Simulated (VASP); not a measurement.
Set up this calculation in VASP 6.6.1, as the native input.

```yaml
Task: single point
Functional: r2SCAN
Potentials_or_basis: VASP PAW PBE potentials, release 64 (K_sv)
Cutoff: 520 eV
k_mesh: 9 × 9 × 6
Occupations: fermi-dirac, width 0.1 eV
Spin: no spin polarisation
Dipole_correction: no
Further_INCAR_settings: ALGO = Normal; EDIFF = 1e-06; NBANDS = 16
```

The system is K.

```xyz
2
Lattice="-4.0913 4.0805 2.2321 4.0805 -4.0913 2.2321 4.1155 4.1155 -2.2519" Properties=species:S:1:pos:R:3 pbc="T T T"
K    -4.0898    4.0790    2.2321
K     0.0079    4.0968    1.1062
```

The input as run:

POSCAR

```
K
1.0
   -4.0912960030      4.0805042389      2.2320942025
    4.0805042389     -4.0912960030      2.2320942025
    4.1154768810      4.1154768810     -2.2518593382
K
2
Direct
    0.9998145695      0.0001854305      0.0000000000
    0.7501854305      0.2498145695      0.5000000000
```

INCAR.step1

```
SYSTEM = K
ALGO = Normal
EDIFF = 1E-4
ENCUT = 520
GGA = PE
ISMEAR = -1
LASPH = .TRUE.
LCHARG = .FALSE.
LREAL = .FALSE.
LWAVE = .TRUE.
NBANDS = 16
NELM = 100
PREC = Accurate
SIGMA = 0.1
```

INCAR.step2

```
SYSTEM = K
ALGO = Normal
EDIFF = 1E-6
ENCUT = 520
ISIF = 2
ISMEAR = -1
ISTART = 1
LASPH = .TRUE.
LCHARG = .TRUE.
LELF = .TRUE.
LMIXTAU = .TRUE.
LREAL = .FALSE.
LVHAR = .TRUE.
LWAVE = .FALSE.
METAGGA = R2SCAN
NBANDS = 16
NELM = 100
PREC = Accurate
SIGMA = 0.1
```

KPOINTS

```
k-points
0
G
  9 9 6
  0 0 0
```

Potentials or basis: VASP PAW PBE potentials, release 64 (K_sv).

Run with:

```bash
$ cat potpaw_PBE.64/K_sv/POTCAR > POTCAR
$ cp INCAR.step1 INCAR
$ mpirun -np 1 vasp_std > vasp.out
$ cp INCAR.step2 INCAR
$ mpirun -np 1 vasp_std > vasp.out
```

It gave:

| Item | Value |
| --- | --- |
| Pressure | 0.1 GPa |
| Band gap on the k mesh | zero (bands 9 and 10 overlap by 1.74 eV) |

Caveat: the PAW data sets were made with another functional, which shifts forces and pressure a little.

It took 38 min on 1 thread of Intel Xeon 8259CL, with other jobs on the host, peak memory 0.54 GiB.
